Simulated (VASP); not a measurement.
# PtS2 in VASP: further runs, part 2 of 2

VASP 6.6.1.

## (3) Single point, PBE+D3(BJ)

This run uses another cell than the first one, of 115.85 Å³/atom, 1.165 times its volume.

File INCAR:

```
SYSTEM = PtS2
PREC = Accurate
ENCUT = 400
EDIFF = 1E-6
ISMEAR = 0
SIGMA = 0.02
LREAL = .False.
LASPH = .True.
NELM = 120
ALGO = Normal
ISIF = 2
LWAVE = .False.
LCHARG = .True.
LDIPOL = .True.
IDIPOL = 3
DIPOL = 0.5 0.5 0.500
GGA = PE
IVDW = 12
LELF = .True.
LVHAR = .True.
LVACPOTAV = .True.
NBANDS = 18
GGA_COMPAT = .False.
NELMDL = -8
```

File KPOINTS:

```
regular mesh
0
Gamma
  9 9 1
  0 0 0
```

File POSCAR:

```
PtS2
1.0
    3.5413052833      0.0000000000      0.0000000000
   -1.7706526417      3.0668603379      0.0000000000
    0.0000000000      0.0000000000     32.0000000000
Pt S
1 2
Direct
    0.0000000000      0.0000000000      0.5000000000
    0.3333333333      0.6666666667      0.5388105915
    0.6666666667      0.3333333333      0.4611894085
```

Potentials or basis: VASP PAW PBE potentials, release 64 (Pt, S).

Run with:

```console
$ cat potpaw_PBE.64/Pt/POTCAR potpaw_PBE.64/S/POTCAR > POTCAR
$ mpirun -np 1 vasp_std > vasp.out
```

OUTCAR:

```text
SYSTEM = PtS2
   PREC = Accurate
   ENCUT = 400
   EDIFF = 1E-6
   ISMEAR = 0
   LREAL = .False.
   LASPH = .True.
   NELM = 120
   ISIF = 2
   GGA = PE
   IVDW = 12
   NELMDL = -8
 IVDW          = 12

 ion  position               nearest neighbor table
   1  0.000  0.000  0.500-   2 2.39   3 2.39   3 2.39   2 2.39   3 2.39   2 2.39
   2  0.333  0.667  0.539-   1 2.39   1 2.39   1 2.39
   3  0.667  0.333  0.461-   1 2.39   1 2.39   1 2.39

  LATTYP: Found a hexagonal cell.
 ALAT       =     3.5413052833
 C/A-ratio  =     9.0362161520

  Lattice vectors:

 A1 = (   3.5413052833,   0.0000000000,   0.0000000000)
 A2 = (  -1.7706526417,   3.0668603379,   0.0000000000)
 A3 = (   0.0000000000,   0.0000000000,  32.0000000000)

Analysis of symmetry for initial positions (statically):
=====================================================================
 Subroutine PRICEL returns:
 Original cell was already a primitive cell.

 Routine SETGRP: Setting up the symmetry group for a
 hexagonal supercell.

 Subroutine GETGRP returns: Found 12 space group operations
 (whereof 12 operations were pure point group operations)
[... 160 lines left out ...]
 val. band max:       -4.4377360920   @ k =   0.1111  -0.0000   0.0000
 cond. band min:      -2.5984632288   @ k =   0.2222  -0.0000   0.0000
 fundamental gap:      1.8392728632
 Fermi energy:        -4.2774689325

 k-point     1 :       0.0000    0.0000    0.0000
  band No.  band energies     occupation
      1     -18.4412      2.00000
      2     -16.2406      2.00000
      3      -9.9435      2.00000
      4      -9.9435      2.00000
      5      -9.6732      2.00000
      6      -7.2816      2.00000
[... 229 lines left out ...]
      5      -9.5724      2.00000
      6      -7.8666      2.00000
[... 10 lines left out ...]
     17       5.0523      0.00000
     18       5.1599      0.00000

------------------------ aborting loop because EDIFF is reached ----------------------------------------

 Edisp (eV)   -0.82765

 E8    (eV) :    -0.3565

  FORCE on cell =-STRESS in cart. coord.  units (eV):
  Direction    XX          YY          ZZ          XY          YZ          ZX
  --------------------------------------------------------------------------------------
  -------------------------------------------------------------------------------------
  Total      -0.17628    -0.17628    -0.12301     0.00000     0.00000     0.00000
  in kB      -0.81267    -0.81267    -0.56707     0.00000     0.00000     0.00000
  external pressure =       -0.73 kB  Pullay stress =        0.00 kB

 VOLUME and BASIS-vectors are now :
 -----------------------------------------------------------------------------
  energy-cutoff  :      400.00
  volume of cell :      347.54
      direct lattice vectors                 reciprocal lattice vectors
     3.541305283  0.000000000  0.000000000     0.282381755  0.163033182  0.000000000
    -1.770652642  3.066860338  0.000000000     0.000000000  0.326066364  0.000000000
     0.000000000  0.000000000 32.000000000     0.000000000  0.000000000  0.031250000

 POSITION                                       TOTAL-FORCE (eV/Angst)
 -----------------------------------------------------------------------------------
      0.00000      0.00000     16.00000         0.000000      0.000000      0.000000
     -0.00000      2.04457     17.24194         0.000000      0.000000     -0.039665
      1.77065      1.02229     14.75806         0.000000      0.000000      0.039665
 -----------------------------------------------------------------------------------
    total drift:                                0.000000      0.000000     -0.000000

  FREE ENERGIE OF THE ION-ELECTRON SYSTEM (eV)
  ---------------------------------------------------
  free  energy   TOTEN  =       -16.2797195227 eV

  energy  without entropy=      -16.2797195227  energy(sigma->0) =      -16.27971952

 vacuum level on the upper side and lower side of the slab         1.925         1.925
```

stdout:

```text
POSCAR found type information on POSCAR PtS
 POSCAR found :  2 types and       3 ions
 scaLAPACK will be used
 LDA part: xc-table for (Slater+PW92), standard interpolation
 POSCAR, INCAR and KPOINTS ok, starting setup
 FFT: planning ... GRIDC
 FFT: planning ... GRID_SOFT
 FFT: planning ... GRID
 WAVECAR not read
 entering main loop
 -----------------------------------------------------------------------------
|                                                                             |
|           W    W    AA    RRRRR   N    N  II  N    N   GGGG   !!!           |
|           W    W   A  A   R    R  NN   N  II  NN   N  G    G  !!!           |
|           W    W  A    A  R    R  N N  N  II  N N  N  G       !!!           |
|           W WW W  AAAAAA  RRRRR   N  N N  II  N  N N  G  GGG   !            |
|           WW  WW  A    A  R   R   N   NN  II  N   NN  G    G                |
|           W    W  A    A  R    R  N    N  II  N    N   GGGG   !!!           |
|                                                                             |
|     Did not find any points to average over, which means that no vacuum     |
|     field-free region was found. Please increase the size of  your cell     |
|     in the dimension of the dipole correction to obtain accurate            |
|     workfunction values.                                                    |
|                                                                             |
 -----------------------------------------------------------------------------
```

It took 99 s on 1 thread of Intel Xeon Platinum 8488C (Sapphire Rapids), shared host; peak memory 0.35 GiB.

Results:

```yaml
Free_energy: -16.2797 eV
Largest_force: 0.040 eV/Å
Band_gap_on_the_k_mesh: 1.84 eV, indirect (least direct gap 1.92 eV)
Dispersion_energy_per_atom: -0.276 eV
```

Forces in eV/Å, atoms in the order of the input:
```
Pt   0.000  0.000  0.000
S    0.000  0.000 -0.040
S    0.000  0.000  0.040
```

Caveat: spin-orbit coupling is left out, which moves the levels of the heavy elements.

## (4) Single point, PBE+D3(BJ)

This run uses another cell than the first one, of 115.85 Å³/atom, 1.165 times its volume.

File INCAR:

```
PREC = Accurate
ENCUT = 400
EDIFF = 1E-6
ISMEAR = 0
SIGMA = 0.02
LREAL = F
LASPH = T
NELM = 120
ALGO = Normal
ISIF = 2
LWAVE = F
LCHARG = F
LDIPOL = T
IDIPOL = 3
DIPOL = 0.5 0.5 0.500
GGA = PE
IVDW = 12
NBANDS = 18
GGA_COMPAT = F
NELMDL = -8
```

File KPOINTS:

```
Automatic mesh
0
Gamma
  9 9 1
```

POSCAR is that of step 3.

Run with:

```console
$ cat potpaw_PBE.64/Pt/POTCAR potpaw_PBE.64/S/POTCAR > POTCAR
$ mpirun -np 1 vasp_std > vasp.out
```

Run time: 88 s. Hardware: 1 thread of Intel Xeon Platinum 8488C (Sapphire Rapids), shared host; peak memory 0.35 GiB.

It converged, with:

- Free energy: -16.2797 eV
- Largest force: 0.040 eV/Å
- Band gap on the k mesh: 1.84 eV, indirect (least direct gap 1.92 eV)
- Dispersion energy per atom: -0.276 eV

Forces in eV/Å, atoms in the order of the input:
```
Pt   0.000  0.000  0.000
S    0.000  0.000 -0.040
S    0.000  0.000  0.040
```

Levels at points of the mesh, in eV from the valence-band top:
```tsv
k point	band 7	band 8	band 9	band 10	band 11	band 12	band 13	band 14	band 15	band 16
(0.00, 0.00, 0.00)	-2.84	-0.80	-0.67	-0.20	-0.20	3.27	3.27	5.46	5.82	6.26
```

Caveat: spin-orbit coupling is left out, which moves the levels of the heavy elements.

## (5) Single point, PBEsol+D3(BJ)

This run uses another cell than the first one, of 115.85 Å³/atom, 1.165 times its volume.

File INCAR:

```
SYSTEM = PtS2
ALGO = Normal ; DIPOL = 0.5 0.5 0.500
EDIFF = 1E-6 ; ENCUT = 400
GGA = PS ; GGA_COMPAT = .False.
IDIPOL = 3 ; ISIF = 2
ISMEAR = 0 ; IVDW = 12
LASPH = .True. ; LCHARG = .True.
LDIPOL = .True. ; LELF = .True.
LREAL = .False. ; LVACPOTAV = .True.
LVHAR = .True. ; LWAVE = .False.
NBANDS = 18 ; NELM = 120
NELMDL = -8 ; PREC = Accurate
SIGMA = 0.02
```

File KPOINTS:

```
k-points
0
Gamma
  9 9 1
  0 0 0
```

POSCAR is that of step 4.

Run with:

```console
$ cat potpaw_PBE.64/Pt/POTCAR potpaw_PBE.64/S/POTCAR > POTCAR
$ mpirun -np 1 vasp_std > vasp.out
```

Wall time 78 s (1 thread of Intel Xeon Platinum 8488C (Sapphire Rapids), shared host); peak memory 0.35 GiB.

Results (log left out):

```yaml
Free_energy: -17.5328 eV
Largest_force: 0.421 eV/Å
Band_gap_on_the_k_mesh: 1.80 eV, indirect (least direct gap 1.88 eV)
Dispersion_energy_per_atom: -0.202 eV
Ionisation_potential_of_the_upper_face: 6.38 eV
```

Forces on the atoms (eV/Å):
```
Pt   0.000  0.000  0.000
S    0.000  0.000 -0.421
S    0.000  0.000  0.421
```

Levels at points of the mesh, in eV from the valence-band top:
| k point | band 8 | band 9 | band 10 | band 11 | band 12 | band 13 | band 14 | band 15 |
| --- | --- | --- | --- | --- | --- | --- | --- | --- |
| (0.00, 0.00, 0.00) | -0.81 | -0.68 | -0.20 | -0.20 | 3.27 | 3.27 | 5.48 | 5.80 |

Caveat: the PAW data sets were made with another functional, which shifts forces and pressure a little; spin-orbit coupling is left out, which moves the levels of the heavy elements.

## (6) Single point, PBE+D3(BJ)+U

This run uses another cell than the first one, of 115.85 Å³/atom, 1.165 times its volume.

File INCAR:

```
PREC = Accurate
ENCUT = 400
EDIFF = 1E-6
ISMEAR = 0
SIGMA = 0.02
LREAL = F
LASPH = T
NELM = 200
ALGO = Normal
ISIF = 2
LWAVE = F
LCHARG = F
LMAXMIX = 4
LDAU = T
LDAUTYPE = 2
LDAUL = 2 -1
LDAUU = 5 0
LDAUJ = 0 0
LDAUPRINT = 1
LDIPOL = T
IDIPOL = 3
DIPOL = 0.5 0.5 0.500
GGA = PE
IVDW = 12
NBANDS = 18
GGA_COMPAT = F
NELMDL = -8
```

File KPOINTS:

```
Automatic mesh
0
Gamma
  9 9 1
```

POSCAR is that of step 5.

Potentials or basis: VASP PAW PBE potentials, release 64 (Pt, S).

Run with:

```console
$ cat potpaw_PBE.64/Pt/POTCAR potpaw_PBE.64/S/POTCAR > POTCAR
$ mpirun -np 1 vasp_std > vasp.out
```

It took 71 s on 1 thread of Intel Xeon Platinum 8488C (Sapphire Rapids), shared host; peak memory 0.35 GiB.

It converged, with:

```
Free energy                : -12.9651 eV
Largest force              : 0.266 eV/Å
Band gap on the k mesh     : 1.85 eV, indirect (least direct gap 1.93 eV)
Dispersion energy per atom : -0.276 eV
```

Forces in eV/Å, atoms in the order of the input:
```
Pt   0.000  0.000  0.000
S    0.000  0.000 -0.266
S    0.000  0.000  0.266
```

Levels at points of the mesh, in eV from the valence-band top:
| k point | band 8 | band 9 | band 10 | band 11 | band 12 | band 13 | band 14 | band 15 |
| --- | --- | --- | --- | --- | --- | --- | --- | --- |
| (0.00, 0.00, 0.00) | -1.33 | -0.51 | 0.00 | 0.00 | 3.27 | 3.27 | 5.60 | 5.99 |

Eigenvalues of the final occupation matrices:
| site | spin | trace | eigenvalues |
| --- | --- | --- | --- |
| site 1 d | 1 | 4.19 | 0.68 0.68 0.94 0.94 0.94 |
| site 1 d | 2 | 4.19 | 0.68 0.68 0.94 0.94 0.94 |

Caveat: spin-orbit coupling is left out, which moves the levels of the heavy elements.

## (7) Overview

| level | U | cell | k mesh | smearing | gap on the mesh (eV) | largest force (eV/Å) |
| --- | --- | --- | --- | --- | --- | --- |
| PBE+D3(BJ) | - | a = 3.280, b = 3.280, c = 32.000 Å, angles 90.0, 90.0, 120.0°, 3 atoms | 6 × 6 × 1 | gaussian 0.1 eV | 1.57 | 0.12 |
| PBE+D3(BJ) | - | a = 3.541, b = 3.541, c = 32.000 Å, angles 90.0, 90.0, 120.0°, 3 atoms | 9 × 9 × 1 | gaussian 0.02 eV | 1.84 | 0.04 |
| PBEsol+D3(BJ) | - | a = 3.541, b = 3.541, c = 32.000 Å, angles 90.0, 90.0, 120.0°, 3 atoms | 9 × 9 × 1 | gaussian 0.02 eV | 1.80 | 0.42 |
| PBE+D3(BJ)+U | Pt d U = 5.0 eV | a = 3.541, b = 3.541, c = 32.000 Å, angles 90.0, 90.0, 120.0°, 3 atoms | 9 × 9 × 1 | gaussian 0.02 eV | 1.85 | 0.27 |

Alike in all rows: task single point; potentials or basis VASP PAW PBE potentials, release 64 (Pt, S); no spin polarisation; cutoff (eV) 400.

Caveats: spin-orbit coupling is left out, which moves the levels of the heavy elements; the PAW data sets were made with another functional, which shifts forces and pressure a little (some runs).

Absolute energies hang on the potentials; compare differences alone.
